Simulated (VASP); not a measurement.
**KBr: single point with PBE0**

Crystal: KBr.

```
CELL_PARAMETERS angstrom
0.00000 3.30249 3.30249
3.30249 0.00000 3.30249
3.30249 3.30249 0.00000
ATOMIC_POSITIONS crystal
K 0.00000 0.00000 0.00000
Br 0.50000 0.50000 0.50000
```

- Program: VASP 6.6.1
- Task: single point
- Functional: PBE0
- Potentials or basis: VASP PAW PBE potentials, release 64 (K_sv, Br)
- Cutoff: 520 eV
- k mesh: 4 × 4 × 4
- Occupations: gaussian, width 0.01 eV
- Spin: no spin polarisation
- Dipole correction: no
- Grid for exact exchange (PRECFOCK): Normal
- Further INCAR settings: ALGO = Normal; EDIFF = 1e-06; NBANDS = 15
- Share of exact exchange: 0.25

```json
{"Pressure": "0.4 GPa", "Band gap on the k mesh": "6.32 eV"}
```

Levels at points of the mesh, in eV from the valence-band top:
```tsv
k point	band 4	band 5	band 6	band 7	band 8	band 9	band 10	band 11	band 12	band 13
(0.00, 0.00, 0.00)	-12.12	-12.12	0.00	0.00	0.00	6.32	9.73	9.73	9.73	10.69
(0.50, 0.00, 0.00)	-12.12	-11.86	-1.25	-0.35	-0.35	8.48	10.35	12.14	12.14	12.16
(0.50, 0.50, 0.00)	-12.15	-12.15	-0.88	-0.31	-0.31	7.82	9.24	11.52	11.76	12.08
```

Wall time 7.3 min on 1 thread of Intel(R) Xeon(R) Platinum 8488C (Sapphire Rapids), with other jobs on the host, peak memory 0.22 GiB.

Caveat: the PAW data sets were made with another functional, which shifts forces and pressure a little.
